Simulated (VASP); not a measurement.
TaOF: single point with PBE

Crystal: TaOF.

```xyz
3
Lattice="3.6595 0.0000 0.0000 -1.8298 3.1692 0.0000 0.0000 0.0000 2.7609" Properties=species:S:1:pos:R:3 pbc="T T T"
Ta    0.0000    2.1128    1.3804
O     1.8298    1.0564    0.0000
F     0.0000    0.0000    1.3804
```

The cell was generated, and may not be a known phase.

* Program: VASP 6.6.1
* Task: single point
* Functional: PBE
* Potentials or basis: VASP PAW PBE potentials, release 64 (Ta_pv, O, F)
* Cutoff: 520 eV
* k mesh: 6 × 6 × 4
* Occupations: gaussian, width 0.1 eV
* Spin: no spin polarisation
* Dipole correction: no
* Further INCAR settings: ALGO = Normal; EDIFF = 1e-06; NBANDS = 19

The pressure is 0.2 GPa and the band gap on the k mesh is zero (bands 12 and 13 overlap by 0.77 eV).

Stress tensor (GPa, compression positive):
```
 0.27  0.00  0.00
 0.00  0.27  0.00
 0.00  0.00 -0.03
```

Levels at points of the mesh, in eV from the Fermi level:
| k point | band 10 | band 11 | band 12 | band 13 | band 14 | band 15 |
| --- | --- | --- | --- | --- | --- | --- |
| (0.00, 0.00, 0.00) | -4.65 | -4.03 | -3.12 | 1.62 | 2.19 | 2.19 |
| (0.50, 0.00, 0.00) | -5.04 | -3.70 | -2.27 | -0.07 | 1.82 | 1.94 |
| (0.00, 0.00, 0.50) | -5.30 | -5.30 | -0.59 | -0.59 | 2.14 | 2.14 |
| (0.50, 0.00, 0.50) | -6.07 | -4.44 | -0.16 | 1.11 | 1.16 | 1.72 |

Run time: 8.3 s on 1 thread of Intel Xeon 8481C, on a shared host, peak memory 0.16 GiB.

Caveat: the k points lie up to 0.57 Å⁻¹ apart, too coarse for converged energies and pressures of a metal; spin-orbit coupling is left out, which moves the levels of the heavy elements.
